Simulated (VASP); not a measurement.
# Zr2S3 in VASP: notebook

Runs on Zr2S3. Level: PBE. Tasks: single point.

All numbers are computed with VASP 6.6.1; they aren't measurements. Logs are shortened: lines on timing, memory, paths and dates and some standing lists are left out, and cuts for length are marked.

### 1 The cell of the first run

The structure is monoclinic, space group Cm (No. 8). The conventional cell has a = 9.205 Å, b = 3.456 Å, c = 6.690 Å, α = 90.00°, β = 112.19°, γ = 90.00°. Zr (site symmetry m) has 6 S at 2.54 to 2.71 Å within 3.4 Å. Within 3.4 Å of Zr (site symmetry m) lie 7 S at 2.58 to 2.70 Å. Within 3.4 Å of S (site symmetry m) lie 4 Zr at 2.54 to 2.70 Å and 6 S at 3.09 to 3.40 Å. S (site symmetry m) has 5 Zr at 2.63 to 2.71 Å and 6 S at 3.23 to 3.46 Å within 3.5 Å. Within 3.4 Å of S (site symmetry m) lie 4 Zr at 2.56 to 2.67 Å and 3 S at 3.09 to 3.29 Å.

### 2 Single point, PBE

File INCAR:

```
PREC = Accurate ; ENCUT = 520
EDIFF = 1E-6 ; ISMEAR = 0
SIGMA = 0.1 ; LREAL = False
LASPH = True ; NELM = 100
ALGO = Normal ; ISIF = 2
LWAVE = False ; LCHARG = False
GGA = PE ; NBANDS = 29
```

File KPOINTS:

```
regular mesh
0
Gamma
  12 12 6
```

File POSCAR:

```
Zr2S3
1.0
    4.6022672579     -1.7280559296      0.0014381173
    4.6022672579      1.7280559296      0.0014381173
   -2.5286816529      0.0000000000      6.1942305625
Zr S
2 3
Direct
    0.3383081614      0.3383081614      0.4907726425
    0.1612419065      0.1612419065      0.8827722986
    0.4590326883      0.4590326883      0.9007534938
    0.6406565759      0.6406565759      0.5712992210
    0.8109875366      0.8109875366      0.1972758055
```

Potentials or basis: VASP PAW PBE potentials, release 64 (Zr_sv, S).

On the command line:

```sh
> cat potpaw_PBE.64/Zr_sv/POTCAR potpaw_PBE.64/S/POTCAR > POTCAR
> mpirun -np 1 vasp_std > vasp.out
```

OUTCAR:

```text
PREC = Accurate
   ENCUT = 520
   EDIFF = 1E-6
   ISMEAR = 0
   LREAL = False
   LASPH = True
   NELM = 100
   ISIF = 2
   GGA = PE

 ion  position               nearest neighbor table
   1  0.338  0.338  0.491-   3 2.54   5 2.56   5 2.56   4 2.63   4 2.71   4 2.71   2 3.57   2 3.58
                             2 3.58   2 3.77
   2  0.161  0.161  0.883-   3 2.58   3 2.58   4 2.66   4 2.66   5 2.67   5 2.67   3 2.70   1 3.57
                             1 3.58   1 3.58   1 3.77
   3  0.459  0.459  0.901-   1 2.54   2 2.58   2 2.58   2 2.70
   4  0.641  0.641  0.571-   1 2.63   2 2.66   2 2.66   1 2.71   1 2.71
   5  0.811  0.811  0.197-   1 2.56   1 2.56   2 2.67   2 2.67

  LATTYP: Found a base centered monoclinic cell.
 ALAT       =     9.2045349652
 B/A-ratio  =     0.3754792472
 C/A-ratio  =     0.7268694194
 COS(beta)  =    -0.3776620355

  Lattice vectors:

 A1 = (   4.6022672579,  -1.7280559296,   0.0014381173)
 A2 = (   4.6022672579,   1.7280559296,   0.0014381173)
 A3 = (  -2.5286816529,   0.0000000000,   6.1942305625)

Analysis of symmetry for initial positions (statically):
=====================================================================
 Subroutine PRICEL returns:
 Original cell was already a primitive cell.

 Routine SETGRP: Setting up the symmetry group for a
 base centered monoclinic supercell.

 Subroutine GETGRP returns: Found  2 space group operations
 (whereof  2 operations were pure point group operations)
 out of a pool of  4 trial point group operations.

The static configuration has the point symmetry C_1h.

Analysis of symmetry for dynamics (positions and initial velocities):
=====================================================================
 Subroutine PRICEL returns:
 Original cell was already a primitive cell.

 Routine SETGRP: Setting up the symmetry group for a
 base centered monoclinic supercell.

 Subroutine GETGRP returns: Found  2 space group operations
 (whereof  2 operations were pure point group operations)
 out of a pool of  4 trial point group operations.

The dynamic configuration has the point symmetry C_1h.

 Subroutine INISYM returns: Found  2 space group operations
 (whereof  2 operations are pure point group operations),
 and found     1 'primitive' translations

----------------------------------------------------------------------------------------

                                     Primitive cell

  volume of cell :      98.5377

  direct lattice vectors                    reciprocal lattice vectors
     4.602267258 -1.728055930  0.001438117     0.108628247 -0.289342487  0.044345501
     4.602267258  1.728055930  0.001438117     0.108628247  0.289342487  0.044345501
    -2.528681653  0.000000000  6.194230562    -0.000050441  0.000000000  0.161419960

  length of vectors
     4.915998706  4.915998706  6.690494986     0.312226992  0.312226992  0.161419968

  position of ions in fractional coordinates (direct lattice)
     0.338308161  0.338308161  0.490772642
     0.161241907  0.161241907  0.882772299
     0.459032688  0.459032688  0.900753494
     0.640656576  0.640656576  0.571299221
     0.810987537  0.810987537  0.197275805

  ion indices of the primitive-cell ions
   primitive index   ion index
                 1           1
                 2           2
                 3           3
                 4           4
                 5           5

----------------------------------------------------------------------------------------

 KPOINTS: regular mesh

Automatic generation of k-mesh.
 Grid dimensions read from file:
 generate k-points for:   12   12    6

 Generating k-lattice:

  Cartesian coordinates                     Fractional coordinates (reciprocal lattice)
     0.009052354 -0.024111874  0.003695458     0.083333333 -0.000000000  0.000000000
     0.009052354  0.024111874  0.003695458    -0.000000000  0.083333333  0.000000000
    -0.000008407  0.000000000  0.026903327     0.000000000  0.000000000  0.166666667

  Length of vectors
     0.026018916  0.026018916  0.026903328

  Shift w.r.t. Gamma in fractional coordinates (k-lattice)
     0.000000000  0.000000000  0.000000000

 Subroutine IBZKPT returns following result:
 ===========================================

 Found    242 irreducible k-points:

 Following reciprocal coordinates:
            Coordinates               Weight
  0.000000  0.000000  0.000000      1.000000
  0.083333 -0.000000  0.000000      4.000000
  0.166667  0.000000  0.000000      4.000000
  0.250000 -0.000000  0.000000      4.000000
  0.333333 -0.000000  0.000000      4.000000
  0.416667 -0.000000 -0.000000      4.000000
[... 16 lines left out ...]
  0.500000  0.166667  0.000000      4.000000
 -0.416667  0.166667  0.000000      4.000000
 [... further k-points ...]
   k-points           NKPTS =    242   k-points in BZ     NKDIM =    242   number of bands    NBANDS=     29
   number of dos      NEDOS =    301   number of ions     NIONS =      5
   total plane-waves  NPLWV =  80000
   dimension x,y,z NGX =    40 NGY =   40 NGZ =   50
   dimension x,y,z NGXF=    80 NGYF=   80 NGZF=  100
   ions per type =               2   3
   NGX,Y,Z   is equivalent  to a cutoff of  13.53, 13.53, 12.42 a.u.
   NGXF,Y,Z  is equivalent  to a cutoff of  27.05, 27.05, 24.85 a.u.
 SYSTEM =  unknown system
   PREC   = accura    normal or accurate (medium, high low for compatibility)
   ISTART =      0    job   : 0-new  1-cont  2-samecut
   ICHARG =      2    charge: 1-file 2-atom 10-const
   ISPIN  =      1    spin polarized calculation?
   LNONCOLLINEAR =      F non collinear calculations
   LSORBIT =      F    spin-orbit coupling
   LASPH  =      T    aspherical Exc in radial PAW
   ENCUT  =  520.0 eV  38.22 Ry    6.18 a.u.   9.14  9.14 12.44*2*pi/ulx,y,z
   NELM   =    100;   NELMIN=  2; NELMDL= -5     # of ELM steps
   EDIFF  = 0.1E-05   stopping-criterion for ELM
   LREAL  =      F    real-space projection
   EDIFFG = 0.1E-04   stopping-criterion for IOM
   NSW    =      0    number of steps for IOM
   IBRION =     -1    ionic relax: 0-MD 1-quasi-New 2-CG
   NFREE  =      0    steps in history (QN), initial steepest desc. (CG)
   ISIF   =      2    stress and relaxation
   ISYM   =      2    0-nonsym 1-usesym 2-fastsym
   POTIM  = 0.5000    time-step for ionic-motion
   TEBEG  =    0.0;   TEEND  =   0.0 temperature during run
   PSTRESS=    0.0 pullay stress
   NELECT =      42.0000    total number of electrons
   NUPDOWN=      -1.0000    fix difference up-down
   EMIN   =  10.00;   EMAX   =-10.00  energy-range for DOS
   EFERMI =   0.00;   METHOD = LEGACY
   ISMEAR =     0;   SIGMA  =   0.10  broadening in eV -4-tet -1-fermi 0-gaus
   EFERMI_NEDOS =   21; number of points for ismear=-14 and -15
   IALGO  =     38    algorithm
   IMIX   =      4    mixing-type and parameters
     AMIX     =   0.40;   BMIX     =  1.00
     AMIX_MAG =   1.60;   BMIX_MAG =  1.00
  volume/ion in A,a.u.               =      19.71       132.99
  Fermi-wavevector in a.u.,A,eV,Ry     =   1.232037  2.328213 20.652494  1.517916
  Thomas-Fermi vector in A             =   2.366823
   LORBIT       =      0    0 simple, 1 ext, 2 COOP (PROOUT), +10 PAW based schemes
   GGA     = PE    functional components
   LHFCALC =     F    Hartree Fock is set to
   AEXX    =    0.0000 exact exchange contribution
   IVDW    =     0    specifies the selected vdW correction
   LEPSILON=     F    determine dielectric tensor
   LRPA    =     F    only Hartree local field effects (RPA)
 non-spin polarized calculation
 Gauss-broadening in eV      SIGMA  =   0.10
  energy-cutoff  :      520.00
  volume of cell :       98.54
 maximum number of plane-waves:      2690
 NGX is ok and might be reduce to    40
   NGX = 19   NGY = 19   NGZ = 25

 number of electron      42.0000001 magnetization

 Free energy of the ion-electron system (eV)
  ---------------------------------------------------
  ext. energy  EPLUGINS =         0.00000000
  ---------------------------------------------------
  free energy    TOTEN  =       -37.29751084 eV

  energy without entropy =      -37.29278490  energy(sigma->0) =      -37.29514787

 E-fermi :   7.9919     XC(G=0): -10.5402

 val. band max:        7.9892131206   @ k =  -0.4167   0.3333   0.5000
 cond. band min:       7.9923181313   @ k =  -0.3333   0.3333   0.0000
 fundamental gap:      0.0031050108
 Fermi energy:         7.9918545349

 k-point     1 :       0.0000    0.0000    0.0000
  band No.  band energies     occupation
      1     -41.6656      2.00000
      2     -41.5916      2.00000
      3     -19.8290      2.00000
      4     -19.7776      2.00000
      5     -19.6720      2.00000
      6     -19.6497      2.00000
[... 21 lines left out ...]
     28      11.3239      0.00000
     29      12.0493      0.00000

 k-point     2 :       0.0833   -0.0000    0.0000
  band No.  band energies     occupation
      1     -41.6641      2.00000
      2     -41.5904      2.00000
      3     -19.8244      2.00000
      4     -19.7762      2.00000
      5     -19.6731      2.00000
      6     -19.6668      2.00000
[... 21 lines left out ...]
     28      11.2901      0.00000
     29      12.1212      0.00000

 k-point     3 :       0.1667    0.0000    0.0000
  band No.  band energies     occupation
      1     -41.6601      2.00000
      2     -41.5871      2.00000
      3     -19.8139      2.00000
      4     -19.7758      2.00000
      5     -19.7221      2.00000
      6     -19.6602      2.00000
[... 21 lines left out ...]
     28      11.2216      0.00000
     29      12.1110      0.00000

 k-point     4 :       0.2500   -0.0000    0.0000
  band No.  band energies     occupation
      1     -41.6545      2.00000
      2     -41.5826      2.00000
      3     -19.8349      2.00000
      4     -19.7850      2.00000
      5     -19.7431      2.00000
      6     -19.6509      2.00000
[... 21 lines left out ...]
     28      11.3073      0.00000
     29      12.0250      0.00000

 k-point     5 :       0.3333   -0.0000    0.0000
  band No.  band energies     occupation
      1     -41.6488      2.00000
      2     -41.5781      2.00000
      3     -19.9056      2.00000
      4     -19.7743      2.00000
      5     -19.7318      2.00000
      6     -19.6623      2.00000
[... 21 lines left out ...]
     28      11.6165      0.00000
     29      11.9660      0.00000
[... 510 lines left out ...]
     28      11.3200      0.00000
     29      11.5286      0.00000

 k-point    22 :       0.4167    0.1667    0.0000
  band No.  band energies     occupation
      1     -41.6537      2.00000
      2     -41.5831      2.00000
      3     -19.8392      2.00000
      4     -19.8000      2.00000
      5     -19.7367      2.00000
      6     -19.6554      2.00000
[... 21 lines left out ...]
     28      11.2492      0.00000
     29      11.8730      0.00000

 k-point    23 :       0.5000    0.1667    0.0000
  band No.  band energies     occupation
      1     -41.6483      2.00000
      2     -41.5785      2.00000
      3     -19.9087      2.00000
      4     -19.7864      2.00000
      5     -19.7246      2.00000
      6     -19.6698      2.00000
[... 21 lines left out ...]
     28      11.3763      0.00000
     29      12.2147      0.00000

 k-point    24 :      -0.4167    0.1667    0.0000
  band No.  band energies     occupation
      1     -41.6444      2.00000
      2     -41.5750      2.00000
      3     -19.9624      2.00000
      4     -19.7726      2.00000
      5     -19.7149      2.00000
      6     -19.7020      2.00000
[... 21 lines left out ...]
     28      11.6674      0.00000
     29      12.2244      0.00000

 [... further k-points ...]
[... 5 lines left out ...]
  --------------------------------------------------------------------------------------
  -------------------------------------------------------------------------------------
  Total       -0.0044240     -0.0215467     -0.0190053      0.0000000      0.0000000     -0.0058930
  in kB       -0.0719325     -0.3503398     -0.3090178      0.0000000      0.0000000     -0.0958179
  external PRESSURE =      -0.2437634 kB  Pullay stress =       0.0000000 kB

 VOLUME and BASIS-vectors are now :
 -----------------------------------------------------------------------------
  energy-cutoff  :      520.00
  volume of cell :       98.54
      direct lattice vectors                 reciprocal lattice vectors
     4.602267258 -1.728055930  0.001438117     0.108628247 -0.289342487  0.044345501
     4.602267258  1.728055930  0.001438117     0.108628247  0.289342487  0.044345501
    -2.528681653  0.000000000  6.194230562    -0.000050441  0.000000000  0.161419960

 POSITION                                       TOTAL-FORCE (eV/Angst)
 -----------------------------------------------------------------------------------
      1.87296      0.00000      3.04093        -0.000466      0.000000      0.007983
     -0.74809      0.00000      5.46856         0.000792      0.000000     -0.005970
      1.94746      0.00000      5.58080        -0.002919      0.000000      0.006043
      4.45231      0.00000      3.54060        -0.000659      0.000000     -0.004539
      6.96592      0.00000      1.22430         0.003252      0.000000     -0.003518
 -----------------------------------------------------------------------------------
    total drift:                                0.000114     -0.000000     -0.000059

  FREE ENERGIE OF THE ION-ELECTRON SYSTEM (eV)
  ---------------------------------------------------
  free  energy   TOTEN  =       -37.2975108394 eV

  energy  without entropy=      -37.2927848969  energy(sigma->0) =      -37.29514787
```

Wall time 14 min (1 thread of Intel Xeon Platinum 8259CL at 2.50GHz (Skylake/Cascade Lake), shared host); peak memory 0.66 GiB.

Results:

```yaml
Free_energy: -37.2975 eV
Pressure: 0.0 GPa
Largest_force: 0.008 eV/Å
Band_gap_on_the_k_mesh: zero (band 21 reaches 7.99 eV, above the bottom of band 22 at 7.81 eV)
```

Forces in eV/Å, atoms in the order of the input:
```
Zr   0.000  0.000  0.008
Zr   0.001  0.000 -0.006
S   -0.003  0.000  0.006
S   -0.001  0.000 -0.005
S    0.003  0.000 -0.004
```

Levels at points of the mesh, in eV from the Fermi level:
```tsv
k point	band 17	band 18	band 19	band 20	band 21	band 22	band 23	band 24	band 25	band 26
(0.00, 0.00, 0.00)	-2.99	-2.54	-2.39	-2.03	-0.94	0.44	1.08	1.49	2.04	2.82
(0.50, 0.00, 0.00)	-3.83	-3.47	-2.86	-1.68	-0.74	0.86	1.74	2.43	2.54	3.03
(0.50, 0.50, 0.00)	-3.05	-2.63	-2.21	-2.10	-1.11	0.74	1.06	1.60	1.71	2.17
(0.00, 0.00, 0.50)	-3.38	-3.17	-2.82	-2.44	-1.08	0.86	1.77	2.01	2.42	2.69
(0.50, 0.00, 0.50)	-4.01	-3.32	-3.11	-2.22	-0.17	0.75	2.25	2.39	2.67	3.12
(0.50, 0.50, 0.50)	-3.12	-3.01	-2.12	-2.04	-0.62	-0.18	1.06	1.65	1.88	2.18
```

### 3 Single point, PBE

File INCAR:

```
SYSTEM = Zr2S3
PREC = Accurate ; ENCUT = 520
EDIFF = 1E-6 ; ISMEAR = 0
SIGMA = 0.1 ; LREAL = .False.
LASPH = .True. ; NELM = 100
ALGO = Normal ; ISIF = 2
LWAVE = .False. ; LCHARG = .False.
GGA = PE ; NBANDS = 29
```

File KPOINTS:

```
regular mesh
0
Gamma
  4 4 4
  0 0 0
```

File POSCAR:

```
Zr2S3
1.0
    4.8503245367      0.3919969356      0.6124934045
    1.9360812925      6.3988347956      0.9200279998
    0.7906205636      0.2107566787      3.3678897372
Zr S
2 3
Direct
    0.2176472301      0.5091121883     -0.0642819077
   -0.0386325153      1.1175056022      0.7595978241
    0.3849019622      0.0988086017      1.0573859705
    0.6905860067      0.4292470132      0.2393228552
    0.9769390258      0.8024531332      0.4094991588
```

Potentials or basis: VASP PAW PBE potentials, release 64 (Zr_sv, S).

On the command line:

```sh
> cat potpaw_PBE.64/Zr_sv/POTCAR potpaw_PBE.64/S/POTCAR > POTCAR
> mpirun -np 1 vasp_std > vasp.out
```

It took 86 s on 1 thread of Intel Xeon Platinum 8259CL at 2.50GHz (Skylake/Cascade Lake), shared host; peak memory 0.26 GiB.

It converged, with:

| Item | Value |
| --- | --- |
| Free energy | -37.2629 eV |
| Pressure | 0.0 GPa |
| Largest force | 0.014 eV/Å |
| Band gap on the k mesh | zero (band 21 reaches 7.88 eV, above the bottom of band 22 at 7.84 eV) |

Forces in eV/Å, atoms in the order of the input:
```
Zr  -0.007  0.007  0.000
Zr   0.010  0.009 -0.004
S   -0.002 -0.014  0.003
S   -0.007 -0.009  0.005
S    0.006  0.008 -0.004
```

Stress tensor (GPa, compression positive):
```
0.04 0.00 0.10
0.00 0.04 0.05
0.10 0.05 0.05
```

Levels at points of the mesh, in eV from the Fermi level:
```csv
k point,band 19,band 20,band 21,band 22,band 23,band 24
"(0.00, 0.00, 0.00)",-2.30,-1.94,-0.85,0.52,1.14,1.57
"(0.50, 0.00, 0.00)",-2.05,-1.99,-0.54,-0.10,1.11,1.73
"(0.00, 0.50, 0.00)",-2.74,-2.40,-0.99,0.92,1.83,2.09
"(0.50, 0.50, 0.00)",-2.16,-2.01,-1.02,0.79,1.15,1.64
"(0.00, 0.00, 0.50)",-2.78,-1.60,-0.67,0.94,1.82,2.50
"(0.50, 0.00, 0.50)",-3.03,-2.14,-0.09,0.82,2.33,2.48
"(0.00, 0.50, 0.50)",-3.03,-2.14,-0.10,0.82,2.34,2.48
"(0.50, 0.50, 0.50)",-2.79,-1.60,-0.67,0.94,1.82,2.50
```

Caveat: the k points lie up to 0.49 Å⁻¹ apart.

[end of part 1 of 2]
